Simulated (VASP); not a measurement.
Here is a VASP 6.6.1 calculation.

Contents of INCAR:

```
  PREC = Accurate
  ENCUT = 600
  EDIFF = 1E-6
  ISMEAR = 0
  SIGMA = 0.05
  LREAL = False
  LASPH = True
  NELM = 200
  ALGO = Normal
  ISIF = 2
  LWAVE = False
  LCHARG = False
  ISPIN = 2
  MAGMOM = 4 0 0 0 0 0 0 0 0 0 0 0 0 0 0 0
  LORBIT = 11
  LMAXMIX = 4
  LDAU = True
  LDAUTYPE = 2
  LDAUL = 2 -1
  LDAUU = 2 0
  LDAUJ = 0 0
  LDAUPRINT = 1
  GGA = PS
  NBANDS = 53
  GGA_COMPAT = False
```

The input KPOINTS:

```
regular mesh
0
Gamma
  4 4 4
```

File POSCAR:

```
PtC15
1.0
    0.0000000000      3.5668800000      3.5668800000
    3.5668800000      0.0000000000      3.5668800000
    3.5668800000      3.5668800000      0.0000000000
Pt C
1 15
Direct
    0.0000000000      0.0000000000      0.0000000000
    0.0011923171      0.0011923171      0.4988076829
    0.0011923171      0.4988076829      0.0011923171
    0.0011923171      0.4988076829      0.4988076829
    0.4988076829      0.0011923171      0.0011923171
    0.4988076829      0.0011923171      0.4988076829
    0.4988076829      0.4988076829      0.0011923171
    0.5000000000      0.5000000000      0.5000000000
    0.1454790911      0.1454790911      0.1454790911
    0.1454790911      0.1454790911      0.5635627267
    0.1454790911      0.5635627267      0.1454790911
    0.1265956449      0.6244681184      0.6244681184
    0.5635627267      0.1454790911      0.1454790911
    0.6244681184      0.1265956449      0.6244681184
    0.6244681184      0.6244681184      0.1265956449
    0.6244681184      0.6244681184      0.6244681184
```

Potentials or basis: VASP PAW PBE potentials, release 64 (Pt, C).

Launch:

```console
$ cat potpaw_PBE.64/Pt/POTCAR potpaw_PBE.64/C/POTCAR > POTCAR
$ mpirun -np 1 vasp_std > vasp.out
```

(1) Estimate the pressure.

(2) What does it give for the band gap on the k mesh?

(3) Estimate the largest force.

(4) What does it give for the net moment?

Results:

(1) 72.1 GPa.

(2) zero (filled and empty bands overlap).

(3) 0.521 eV/Å.

(4) 0.00 μB per cell.

Caveat: the k points lie up to 0.38 Å⁻¹ apart, too coarse for converged energies and pressures of a metal; the PAW data sets were made with another functional, which shifts forces and pressure a little; spin-orbit coupling is left out, which moves the levels of the heavy elements; the U is typed as a test and isn't derived for this compound.

Time and hardware: the PBEsol+U single point behind this (16 atoms in its input) took 2.4 min of wall time on one MPI rank of Intel Xeon 8481C. The host was shared with other jobs.
